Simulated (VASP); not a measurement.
A run of VASP 6.6.1 is set up as follows.

The input INCAR:

```
SYSTEM = CoO
PREC = Accurate
ENCUT = 700
EDIFF = 1E-6
ISMEAR = 0
SIGMA = 0.02
LREAL = .False.
LASPH = .True.
NELM = 200
ALGO = Normal
ISIF = 2
LWAVE = .False.
LCHARG = .False.
LMAXMIX = 4
LDAU = .True.
LDAUTYPE = 2
LDAUL = 2 -1
LDAUU = 3.32 0
LDAUJ = 0 0
LDAUPRINT = 1
GGA = PE
NBANDS = 18
GGA_COMPAT = .False.
```

KPOINTS

```
Automatic mesh
0
Gamma
  12 12 12
  0 0 0
```

POSCAR

```
CoO
1.0
   -1.4340607057      1.4340607057      2.0039284158
    1.4340607057     -1.4340607057      2.0039284158
    1.4340607057      1.4340607057     -2.0039284158
Co O
1 1
Direct
    0.0000000000      0.0000000000      0.0000000000
    0.5000000000      0.5000000000      0.0000000000
```

Potentials or basis: VASP PAW PBE potentials, release 64 (Co_sv, O).

Command:

```sh
$ cat potpaw_PBE.64/Co_sv/POTCAR potpaw_PBE.64/O/POTCAR > POTCAR
$ mpirun -np 1 vasp_std > vasp.out
```

**Question.** Estimate the pressure.

**Answer.** 11.2 GPa.

**Question.** Predict the band gap on the k mesh.

**Answer.** Zero (an odd number of electrons rules out a gap without spin polarisation).

Eigenvalues of the final occupation matrices:
| site | spin | trace | eigenvalues |
| --- | --- | --- | --- |
| site 1 d | 1 | 3.46 | 0.35 0.38 0.91 0.91 0.91 |
| site 1 d | 2 | 3.46 | 0.35 0.38 0.91 0.91 0.91 |

Caveat: the cell stands under pressure; an odd number of electrons without spin polarisation forces a metal; a magnetic or distorted state may lie lower; the run has no spin polarisation; U without spin polarisation on a metal has little footing. Spin polarisation is off, so any magnetic state and its effect on volume and gap are missing.

Timing: the PBE+U single point behind this (2 atoms in its input) took 81 s of wall time on one MPI rank of Intel Xeon Platinum 8259CL (Skylake/Cascade Lake). The host was shared, so the time is rough.
